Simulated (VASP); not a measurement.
Runs of VASP 6.6.1 on ScAl3. The structure is that of space group Pm-3m (No. 221), or close to it. The cells are those of the table. 

| cell | gap on the mesh (eV) | pressure (GPa) |
| --- | --- | --- |
| a = 3.929 Å, 4 atoms | none | 15.0 |
| a = 4.232 Å, 4 atoms | none | (b) |
| a = 4.197 Å, 4 atoms | none | (a) |
| a = 3.960 Å, 4 atoms | none | 11.8 |
| a = 4.122 Å, 4 atoms | none | -1.0 |

Alike in all rows: level PBE; potentials or basis VASP PAW PBE potentials, release 64 (Sc_sv, Al); no spin polarisation; k mesh 10 × 10 × 10.

Task: Fill in the values left out.

Result: (a) -5.0; (b) -6.5.

Caveats: the cell stands under pressure (at least some runs); the cell stands under tension (at least some runs).

A gap of «none» marks levels without a gap at the run's occupations.

Time and hardware: 5 timed runs behind this (PBE single point; inputs of 4 atoms) took 58 s to 1.8 min of wall time each (median 66 s), on one MPI rank of AMD EPYC 7R13 (Zen 3). The hosts were shared with other jobs.
